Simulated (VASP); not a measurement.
Runs of VASP 6.6.1 on Tc. The structure is that of space group Fm-3m (No. 225), or close to it. The cells are those of the table. This isn't the form of Tc at room conditions, which is hcp.

```csv
task,level,potentials or basis,spin,U,cell,k mesh,cutoff (eV),smearing,grid for exact exchange (PRECFOCK),share of exact exchange,gap on the mesh (eV),pressure (GPa)
single point,LDA,"VASP PAW LDA potentials, release 64 (Tc_pv)",off,-,"a = 2.682 Å, angles 60.0°, 1 atom",12 × 12 × 12,500,fermi-dirac 0.1 eV,-,-,none,5.0
single point,r2SCAN+rVV10,"VASP PAW PBE potentials, release 64 (Tc_pv)",off,-,"a = 2.971 Å, angles 60.0°, 1 atom",12 × 12 × 12,550,fermi-dirac 0.05 eV,-,-,none,(a)
single point,PBE exchange alone,"VASP PAW PBE potentials, release 64 (Tc_pv)",off,-,"a = 2.682 Å, angles 60.0°, 1 atom",12 × 12 × 12,500,methfessel-paxton 0.005 eV,-,-,none,52.5
single point,LDA+U,"VASP PAW LDA potentials, release 64 (Tc_pv)",off,Tc d U = 5.0 eV,"a = 2.758 Å, angles 60.0°, 1 atom",12 × 12 × 12,500,gaussian 0.025 eV,-,-,none,-20.3
single point,PBE exchange alone,"VASP PAW PBE potentials, release 64 (Tc_pv)",off,-,"a = 2.682 Å, angles 60.0°, 1 atom",12 × 12 × 12,500,fermi-dirac 0.05 eV,-,-,none,52.5
single point,r2SCAN,"VASP PAW PBE potentials, release 64 (Tc_pv)",off,-,"a = 2.723 Å, angles 60.0°, 1 atom",12 × 12 × 12,550,fermi-dirac 0.05 eV,-,-,none,(b)
single point,r2SCAN+U,"VASP PAW PBE potentials, release 64 (Tc_pv)",off,Tc d U = 5.3 eV,"a = 2.720 Å, angles 60.0°, 1 atom",12 × 12 × 12,550,methfessel-paxton 0.05 eV,-,-,none,5.2
single point,B3LYP5,"VASP PAW PBE potentials, release 64 (Tc_pv)",off,-,"a = 2.758 Å, angles 60.0°, 1 atom",8 × 8 × 8,520,methfessel-paxton 0.1 eV,Normal,0.2,none,-5.1
single point,RPBE+D3(BJ),"VASP PAW PBE potentials, release 64 (Tc_pv)","non-collinear, zero start, SOC",-,"a = 2.758 Å, angles 60.0°, 1 atom",12 × 12 × 12,500,gaussian 0.15 eV,-,-,-,-42.4
relaxation of cell and atoms,r2SCAN,"VASP PAW PBE potentials, release 64 (Tc_pv)",off,-,"relaxed from a = 2.758 Å, angles 60.0°, 1 atom",12 × 12 × 12,550,fermi-dirac 0.05 eV,-,-,none,-0.1
```

Q: Fill in the values left out.

A: (a) -47.1; (b) 0.6.

Caveats: the PAW data sets were made with another functional, which shifts forces and pressure a little (at least some runs); the cell stands under pressure (at least some runs); the cell stands under tension (at least some runs); U without spin polarisation on a metal has little footing (at least some runs); the U is typed as a test and isn't derived for this compound (at least some runs); the dispersion term is far too large for a dense solid, which distorts pressure and volume (at least some runs).

A k mesh can miss the band edges, and rows without SOC leave out spin-orbit coupling on Tc.

A gap of «none» marks levels without a gap at the run's occupations.

Run times: 10 timed runs behind this took 5 s to 33 min of wall time each (median 31 s), on one MPI rank of various AMD EPYC and Intel Xeon processors. Of these: LDA+U single point, 5 s; LDA single point, 8.7 s; r2SCAN+U single point, 28 s; r2SCAN single point, 42 s; r2SCAN cell relaxation, 3.6 min; B3LYP5 single point, 33 min. Launch command of the longest: `mpirun -np 1 vasp_std > vasp.out`. The times give a sense of scale, and aren't a controlled comparison. The hosts were shared with other jobs, which can slow a run.
